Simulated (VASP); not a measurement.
# MgSc2Ru2 (P4/mbm) in VASP: single point with PBE

Aim: the single point of MgSc2Ru2 with PBE.

Everything below comes from runs of VASP 6.6.1. Logs are shortened: lines on timing, memory, paths and dates and some standing lists are left out, and cuts for length are marked.

## (1) The cell of the first run

The structure is tetragonal, space group P4/mbm (No. 127). Conventional cell: a = 6.974 Å, b = 6.974 Å, c = 3.816 Å, α = 90.00°, β = 90.00°, γ = 90.00°. Within 3.9 Å of Sc (site symmetry m2m) lie 6 Ru at 2.76 to 2.84 Å and 4 Mg at 3.21 Å and 7 Sc at 3.42 to 3.82 Å. Ru (site symmetry m2m) has 1 Ru at 2.47 Å and 2 Mg at 2.76 Å and 6 Sc at 2.76 to 2.84 Å within 3.3 Å. Mg (site symmetry 4/m) has 4 Ru at 2.76 Å and 8 Sc at 3.21 Å within 3.6 Å.

## (2) Single point, PBE

File INCAR:

```
SYSTEM = MgSc2Ru2
PREC     = Accurate       ! precision mode
ENCUT    = 520            ! plane-wave cutoff, eV
EDIFF    = 1E-6           ! SCF threshold, eV
ISMEAR   = -1             ! smearing method
SIGMA    = 0.1            ! smearing width, eV
LREAL    = .False.        ! projectors in reciprocal space
LASPH    = .True.         ! aspherical terms in the spheres
NELM     = 80             ! most SCF steps
ALGO     = Normal         ! electronic algorithm
ISIF     = 2              ! what is computed and relaxed
LWAVE    = .False.        ! write WAVECAR
LCHARG   = .False.        ! write CHGCAR
GGA      = PE             ! functional
NBANDS   = 63             ! bands
```

File KPOINTS:

```
Automatic mesh
0
Gamma
  5 5 9
  0 0 0
```

File POSCAR:

```
MgSc2Ru2
1.0
    6.9739510000      0.0000000000      0.0000000000
    0.0000000000      6.9739510000      0.0000000000
    0.0000000000      0.0000000000      3.8160550000
Sc Ru Mg
4 4 2
Direct
    0.1731400000      0.6731400000      0.5000000000
    0.3268600000      0.1731400000      0.5000000000
    0.8268600000      0.3268600000      0.5000000000
    0.6731400000      0.8268600000      0.5000000000
    0.3747800000      0.8747800000      0.0000000000
    0.1252200000      0.3747800000      0.0000000000
    0.6252200000      0.1252200000      0.0000000000
    0.8747800000      0.6252200000      0.0000000000
    0.0000000000      0.0000000000      0.0000000000
    0.5000000000      0.5000000000      0.0000000000
```

Potentials or basis: VASP PAW PBE potentials, release 64 (Sc_sv, Ru_pv, Mg).

Launch:

```bash
> cat potpaw_PBE.64/Sc_sv/POTCAR potpaw_PBE.64/Ru_pv/POTCAR potpaw_PBE.64/Mg/POTCAR > POTCAR
> mpirun -np 1 vasp_std > vasp.out
```

OUTCAR:

```text
SYSTEM = MgSc2Ru2
   PREC = Accurate
   ENCUT = 520
   EDIFF = 1E-6
   ISMEAR = -1
   LREAL = .False.
   LASPH = .True.
   NELM = 80
   ISIF = 2
   GGA = PE

 ion  position               nearest neighbor table
   1  0.173  0.673  0.500-   5 2.76   5 2.76   8 2.84   6 2.84   6 2.84   8 2.84  10 3.21   9 3.21
                             9 3.21  10 3.21   3 3.42
   2  0.327  0.173  0.500-   6 2.76   6 2.76   7 2.84   5 2.84   5 2.84   7 2.84  10 3.21   9 3.21
                             9 3.21  10 3.21   4 3.42
   3  0.827  0.327  0.500-   7 2.76   7 2.76   8 2.84   6 2.84   6 2.84   8 2.84  10 3.21   9 3.21
                             9 3.21  10 3.21   1 3.42
   4  0.673  0.827  0.500-   8 2.76   8 2.76   5 2.84   5 2.84   7 2.84   7 2.84  10 3.21   9 3.21
                             9 3.21  10 3.21   2 3.42
   5  0.375  0.875  0.000-   7 2.47   9 2.76  10 2.76   1 2.76   1 2.76   2 2.84   4 2.84   2 2.84
                             4 2.84
   6  0.125  0.375  0.000-   8 2.47   9 2.76  10 2.76   2 2.76   2 2.76   1 2.84   1 2.84   3 2.84
                             3 2.84
   7  0.625  0.125  0.000-   5 2.47   9 2.76  10 2.76   3 2.76   3 2.76   2 2.84   2 2.84   4 2.84
                             4 2.84
   8  0.875  0.625  0.000-   6 2.47   9 2.76  10 2.76   4 2.76   4 2.76   3 2.84   1 2.84   3 2.84
                             1 2.84
   9  0.000  0.000  0.000-   5 2.76   6 2.76   7 2.76   8 2.76   1 3.21   2 3.21   3 3.21   4 3.21
                             1 3.21   2 3.21   3 3.21   4 3.21
  10  0.500  0.500  0.000-   5 2.76   6 2.76   7 2.76   8 2.76   1 3.21   2 3.21   3 3.21   4 3.21
                             1 3.21   2 3.21   3 3.21   4 3.21

  LATTYP: Found a simple tetragonal cell.
 ALAT       =     6.9739510000
 C/A-ratio  =     0.5471869533

  Lattice vectors:

 A1 = (   6.9739510000,   0.0000000000,   0.0000000000)
 A2 = (   0.0000000000,   6.9739510000,   0.0000000000)
 A3 = (   0.0000000000,   0.0000000000,   3.8160550000)

Analysis of symmetry for initial positions (statically):
=====================================================================
 Subroutine PRICEL returns:
 Original cell was already a primitive cell.

 Routine SETGRP: Setting up the symmetry group for a
 simple tetragonal supercell.

 Subroutine GETGRP returns: Found 16 space group operations
 (whereof  8 operations were pure point group operations)
 out of a pool of 16 trial point group operations.

The static configuration has the point symmetry C_4h.
 The point group associated with its full space group is D_4h.

Analysis of symmetry for dynamics (positions and initial velocities):
=====================================================================
 Subroutine PRICEL returns:
 Original cell was already a primitive cell.

 Routine SETGRP: Setting up the symmetry group for a
 simple tetragonal supercell.

 Subroutine GETGRP returns: Found 16 space group operations
 (whereof  8 operations were pure point group operations)
 out of a pool of 16 trial point group operations.

The dynamic configuration has the point symmetry C_4h.
 The point group associated with its full space group is D_4h.

 Subroutine INISYM returns: Found 16 space group operations
 (whereof  8 operations are pure point group operations),
 and found     1 'primitive' translations

----------------------------------------------------------------------------------------

                                     Primitive cell

  volume of cell :     185.5976

  direct lattice vectors                    reciprocal lattice vectors
     6.973951000  0.000000000  0.000000000     0.143390741  0.000000000  0.000000000
     0.000000000  6.973951000  0.000000000     0.000000000  0.143390741  0.000000000
     0.000000000  0.000000000  3.816055000     0.000000000  0.000000000  0.262050730

  length of vectors
     6.973951000  6.973951000  3.816055000     0.143390741  0.143390741  0.262050730

  position of ions in fractional coordinates (direct lattice)
     0.173140000  0.673140000  0.500000000
     0.326860000  0.173140000  0.500000000
     0.826860000  0.326860000  0.500000000
     0.673140000  0.826860000  0.500000000
     0.374780000  0.874780000  0.000000000
     0.125220000  0.374780000  0.000000000
     0.625220000  0.125220000  0.000000000
     0.874780000  0.625220000  0.000000000
     0.000000000  0.000000000  0.000000000
     0.500000000  0.500000000  0.000000000

  ion indices of the primitive-cell ions
   primitive index   ion index
                 1           1
                 2           2
                 3           3
                 4           4
                 5           5
                 6           6
                 7           7
                 8           8
                 9           9
                10          10

----------------------------------------------------------------------------------------

 KPOINTS: Automatic mesh

Automatic generation of k-mesh.
 Grid dimensions read from file:
 generate k-points for:    5    5    9

 Generating k-lattice:

  Cartesian coordinates                     Fractional coordinates (reciprocal lattice)
     0.028678148  0.000000000  0.000000000     0.200000000  0.000000000  0.000000000
     0.000000000  0.028678148  0.000000000     0.000000000  0.200000000  0.000000000
     0.000000000  0.000000000  0.029116748     0.000000000  0.000000000  0.111111111

  Length of vectors
     0.028678148  0.028678148  0.029116748

  Shift w.r.t. Gamma in fractional coordinates (k-lattice)
     0.000000000  0.000000000  0.000000000

 Subroutine IBZKPT returns following result:
 ===========================================

 Found     30 irreducible k-points:

 Following reciprocal coordinates:
            Coordinates               Weight
  0.000000  0.000000  0.000000      1.000000
  0.200000  0.000000  0.000000      4.000000
  0.400000  0.000000  0.000000      4.000000
  0.200000  0.200000  0.000000      4.000000
  0.400000  0.200000  0.000000      8.000000
  0.400000  0.400000  0.000000      4.000000
[... 16 lines left out ...]
  0.400000  0.200000  0.333333     16.000000
  0.400000  0.400000  0.333333      8.000000
 [... further k-points ...]
   k-points           NKPTS =     30   k-points in BZ     NKDIM =     30   number of bands    NBANDS=     63
   number of dos      NEDOS =    301   number of ions     NIONS =     10
   total plane-waves  NPLWV =  81648
   dimension x,y,z NGX =    54 NGY =   54 NGZ =   28
   dimension x,y,z NGXF=   108 NGYF=  108 NGZF=   56
   ions per type =               4   4   2
   NGX,Y,Z   is equivalent  to a cutoff of  12.87, 12.87, 12.20 a.u.
   NGXF,Y,Z  is equivalent  to a cutoff of  25.75, 25.75, 24.40 a.u.
 SYSTEM =  MgSc2Ru2
   PREC   = accura    normal or accurate (medium, high low for compatibility)
   ISTART =      0    job   : 0-new  1-cont  2-samecut
   ICHARG =      2    charge: 1-file 2-atom 10-const
   ISPIN  =      1    spin polarized calculation?
   LNONCOLLINEAR =      F non collinear calculations
   LSORBIT =      F    spin-orbit coupling
   LASPH  =      T    aspherical Exc in radial PAW
   ENCUT  =  520.0 eV  38.22 Ry    6.18 a.u.  12.97 12.97  7.10*2*pi/ulx,y,z
   NELM   =     80;   NELMIN=  2; NELMDL= -5     # of ELM steps
   EDIFF  = 0.1E-05   stopping-criterion for ELM
   LREAL  =      F    real-space projection
   EDIFFG = 0.1E-04   stopping-criterion for IOM
   NSW    =      0    number of steps for IOM
   IBRION =     -1    ionic relax: 0-MD 1-quasi-New 2-CG
   NFREE  =      0    steps in history (QN), initial steepest desc. (CG)
   ISIF   =      2    stress and relaxation
   ISYM   =      2    0-nonsym 1-usesym 2-fastsym
   POTIM  = 0.5000    time-step for ionic-motion
   TEBEG  =    0.0;   TEEND  =   0.0 temperature during run
   PSTRESS=    0.0 pullay stress
   NELECT =     104.0000    total number of electrons
   NUPDOWN=      -1.0000    fix difference up-down
   EMIN   =  10.00;   EMAX   =-10.00  energy-range for DOS
   EFERMI =   0.00;   METHOD = LEGACY
   ISMEAR =    -1;   SIGMA  =   0.10  broadening in eV -4-tet -1-fermi 0-gaus
   EFERMI_NEDOS =   21; number of points for ismear=-14 and -15
   IALGO  =     38    algorithm
   IMIX   =      4    mixing-type and parameters
     AMIX     =   0.40;   BMIX     =  1.00
     AMIX_MAG =   1.60;   BMIX_MAG =  1.00
  volume/ion in A,a.u.               =      18.56       125.25
  Fermi-wavevector in a.u.,A,eV,Ry     =   1.349673  2.550512 24.784597  1.821616
  Thomas-Fermi vector in A             =   2.477240
   LORBIT       =      0    0 simple, 1 ext, 2 COOP (PROOUT), +10 PAW based schemes
   GGA     = PE    functional components
   LHFCALC =     F    Hartree Fock is set to
   AEXX    =    0.0000 exact exchange contribution
   IVDW    =     0    specifies the selected vdW correction
   LEPSILON=     F    determine dielectric tensor
   LRPA    =     F    only Hartree local field effects (RPA)
 non-spin polarized calculation
  energy-cutoff  :      520.00
  volume of cell :      185.60
 maximum number of plane-waves:      5020
 NGX is ok and might be reduce to    54

 number of electron     104.0000006 magnetization

 Free energy of the ion-electron system (eV)
  ---------------------------------------------------
  ext. energy  EPLUGINS =         0.00000000
  ---------------------------------------------------
  free energy    TOTEN  =       -67.53098767 eV

  energy without entropy =      -67.30587452  energy(sigma->0) =      -67.41843110

 E-fermi :   6.1055     XC(G=0): -11.0586

 val. band max:        6.1021074064   @ k =   0.4000   0.0000   0.3333
 cond. band min:       6.1265577155   @ k =   0.0000   0.0000   0.2222
 fundamental gap:      0.0244503091
 Fermi energy:         6.1055135687

 k-point     1 :       0.0000    0.0000    0.0000
  band No.  band energies     occupation
      1     -43.1560      2.00000
      2     -43.1490      2.00000
      3     -43.1472      2.00000
      4     -43.1472      2.00000
      5     -36.1895      2.00000
      6     -36.1881      2.00000
[... 1573 lines left out ...]
     62       7.9110      0.00000
     63       8.3106      0.00000

 [... further k-points ...]

------------------------ aborting loop because EDIFF is reached ----------------------------------------

  FORCE on cell =-STRESS in cart. coord.  units (eV):
  Direction    XX          YY          ZZ          XY          YZ          ZX
  --------------------------------------------------------------------------------------
  -------------------------------------------------------------------------------------
  Total        0.6208946      0.6208946      0.3438368      0.0000000      0.0000000      0.0000000
  in kB        5.3598920      5.3598920      2.9681820      0.0000000      0.0000000      0.0000000
  external PRESSURE =       4.5626553 kB  Pullay stress =       0.0000000 kB

 VOLUME and BASIS-vectors are now :
 -----------------------------------------------------------------------------
  energy-cutoff  :      520.00
  volume of cell :      185.60
      direct lattice vectors                 reciprocal lattice vectors
     6.973951000  0.000000000  0.000000000     0.143390741  0.000000000  0.000000000
     0.000000000  6.973951000  0.000000000     0.000000000  0.143390741  0.000000000
     0.000000000  0.000000000  3.816055000     0.000000000  0.000000000  0.262050730

 POSITION                                       TOTAL-FORCE (eV/Angst)
 -----------------------------------------------------------------------------------
      1.20747      4.69445      1.90803         0.061124      0.061124      0.000000
      2.27951      1.20747      1.90803        -0.061124      0.061124     -0.000000
      5.76648      2.27951      1.90803        -0.061124     -0.061124      0.000000
      4.69445      5.76648      1.90803         0.061124     -0.061124      0.000000
      2.61370      6.10067      0.00000        -0.693628     -0.693628      0.000000
      0.87328      2.61370      0.00000         0.693628     -0.693628      0.000000
      4.36025      0.87328      0.00000         0.693628      0.693628      0.000000
      6.10067      4.36025      0.00000        -0.693628      0.693628     -0.000000
      0.00000      0.00000      0.00000         0.000000      0.000000      0.000000
      3.48698      3.48698      0.00000         0.000000      0.000000      0.000000
 -----------------------------------------------------------------------------------
    total drift:                                0.000000      0.000000      0.000000

  FREE ENERGIE OF THE ION-ELECTRON SYSTEM (eV)
  ---------------------------------------------------
  free  energy   TOTEN  =       -67.5309876676 eV

  energy  without entropy=      -67.3058745240  energy(sigma->0) =      -67.41843110
```

Wall time 6.7 min (1 thread of Intel Xeon (Emerald Rapids), shared host); peak memory 0.45 GiB.

What came out:

* Free energy: -67.5310 eV
* Pressure: 0.5 GPa
* Largest force: 0.981 eV/Å
* Band gap on the k mesh: zero (bands 52 and 53 overlap by 0.25 eV)

Forces on the atoms (eV/Å):
```
Sc   0.061  0.061  0.000
Sc  -0.061  0.061  0.000
Sc  -0.061 -0.061  0.000
Sc   0.061 -0.061  0.000
Ru  -0.694 -0.694  0.000
Ru   0.694 -0.694  0.000
Ru   0.694  0.694  0.000
Ru  -0.694  0.694  0.000
Mg   0.000  0.000  0.000
Mg   0.000  0.000  0.000
```

The gap in the log of VASP goes by the Fermi energy; the results here count the filled bands.